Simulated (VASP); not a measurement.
Runs of VASP 6.6.1 on Pt. The structure is that of space group Fm-3m (No. 225), or close to it. The cells are those of the table. 

| spin | cell | k mesh | smearing | gap on the mesh (eV) | pressure (GPa) | moment (μB) |
| --- | --- | --- | --- | --- | --- | --- |
| off | a = 2.787 Å, angles 60.0°, 1 atom | 22 × 22 × 22 | fermi-dirac 0.1 eV | none | 0.9 | - |
| collinear | a = 2.822 Å, angles 60.0°, 1 atom | 22 × 22 × 22 | fermi-dirac 0.05 eV | none | (a) | 0.00 |
| collinear | a = 2.786 Å, angles 60.0°, 1 atom | 22 × 22 × 22 | fermi-dirac 0.05 eV | none | 0.9 | 0.00 |
| off | a = 2.787 Å, angles 60.0°, 1 atom | 14 × 14 × 14 | fermi-dirac 0.1 eV | none | 0.8 | - |

Alike in all rows: task single point; level r2SCAN; potentials or basis VASP PAW PBE potentials, release 64 (Pt); cutoff (eV) 550.

Task: Estimate the missing entries.

Result: (a) -8.9.

Caveats: the PAW data sets were made with another functional, which shifts forces and pressure a little; spin-orbit coupling is left out, which moves the levels of the heavy elements; the cell stands under tension (at least some runs).

A k mesh can miss the band edges, and the runs leave out spin-orbit coupling on Pt.

A gap of «none» marks levels without a gap at the run's occupations.

Timing: 4 timed runs behind this (r2SCAN single point) took 42 s to 19 min of wall time each, on one MPI rank of Intel Xeon (Emerald Rapids) or virtual AMD Turin. Launch command: `mpirun -np 1 vasp_std > vasp.out`. The hosts were shared with other jobs.
